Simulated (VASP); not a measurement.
A run of VASP 6.6.1 is set up as follows.

Contents of INCAR:

```
ALGO = All ; EDIFF = 1E-6
ENCUT = 1000 ; GGA = PS
GGA_COMPAT = F ; ISEARCH = 1
ISIF = 2 ; ISMEAR = -1
KPAR = 4 ; LASPH = T
LCHARG = F ; LREAL = F
LWAVE = F ; NBANDS = 26
NELM = 300 ; PREC = Accurate
SIGMA = 0.01
```

KPOINTS

```
k-points
0
Gamma
  4 4 4
```

The input POSCAR:

```
LiY3
1.0
    0.0000000000      3.8998520000      3.8998520000
    3.8998520000      0.0000000000      3.8998520000
    3.8998520000      3.8998520000      0.0000000000
Y Li
3 1
Direct
    0.4972130000      0.5049790000      0.4963850000
    0.7545110000      0.7544530000      0.7426520000
    0.2462900000      0.2419550000      0.2574190000
    0.0057220000     -0.0003600000     -0.0126970000
```

Potentials or basis: VASP PAW PBE potentials, release 64 (Y_sv, Li_sv).

Command:

```sh
$ cat potpaw_PBE.64/Y_sv/POTCAR potpaw_PBE.64/Li_sv/POTCAR > POTCAR
$ mpirun -np 4 vasp_std > vasp.out
```

Task: Estimate the pressure.

Result: -1.6 GPa.

Task: Predict the band gap on the k mesh.

Result: Zero (bands 18 and 19 overlap by 0.79 eV).

Forces in eV/Å, atoms in the order of the input:
```
Y   -0.036  0.083 -0.043
Y   -0.031 -0.050 -0.024
Y   -0.006 -0.089  0.113
Li   0.073  0.056 -0.047
```

Caveat: the PAW data sets were made with another functional, which shifts forces and pressure a little.

Timing: the PBEsol single point behind this (4 atoms in its input) took 3.9 min (wall time) on 4 MPI ranks of Intel Xeon Platinum 8375C (Ice Lake). The host was shared with other jobs.
